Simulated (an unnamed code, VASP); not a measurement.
## Bi2Te3 in VASP and in the unnamed code

```xyz
5
Lattice="2.1930 1.2661 9.8607 -2.1930 1.2661 9.8607 0.0000 -2.5323 9.8607" Properties=species:S:1:pos:R:3 pbc="T T T"
Bi    0.0000    0.0000   11.8328
Bi    0.0000    0.0000   17.7493
Te    0.0000    0.0000    0.0000
Te    0.0000    0.0000    6.1974
Te    0.0000    0.0000   23.3846
```

Change from the starting cell: zz strain of -3 %, crystal datasets.

Alike in both runs: task electric field gradients; functional PBEsol; k mesh 7 × 7 × 7; occupations fermi-dirac, width 0.08 eV; no spin polarisation.

|  | VASP | unnamed code |
| --- | --- | --- |
| version | VASP 6.6.1 | unnamed code |
| potentials or method | VASP PAW PBE potentials, release 64 (Bi_d, Te), cutoff 520 eV | all-electron PAW with datasets made for the crystal, scalar-relativistic |

VASP gave:

```
pressure (GPa)                                                : 1.2
traceless stress, the component that is largest in VASP (GPa) : 0.50
rms of the force components (eV/Å)                            : 0.059
size of Vzz on the site where it differs most (V/Å²)          : 65.7
```

Question: Which values does the unnamed code return?

Answer: Pressure (GPa): 1.1; traceless stress, the component that is largest in VASP (GPa): 0.50; rms of the force components (eV/Å): 0.053; size of Vzz on the site where it differs most (V/Å²): 69.7.

VASP's potentials were made for PBE, not for PBEsol. Atom by atom the forces differ by 0.007 eV/Å (rms over components). The unnamed code ran all-electron here, and VASP with PAW potentials.

Spin-orbit coupling is off throughout.

How long it took:

- unnamed code: 9.3 s of wall time on 2 threads of an Intel Xeon 6975P-C (Granite Rapids), started by `dft run input.yaml --threads 2 --pin off --max-ram 8192MiB --backend cpu --events-out ev --progress --plain --runs-dir out`.

Each run was timed once on a shared host, so it is rough. A time includes anything else that the run computed. The unnamed code was a development build.
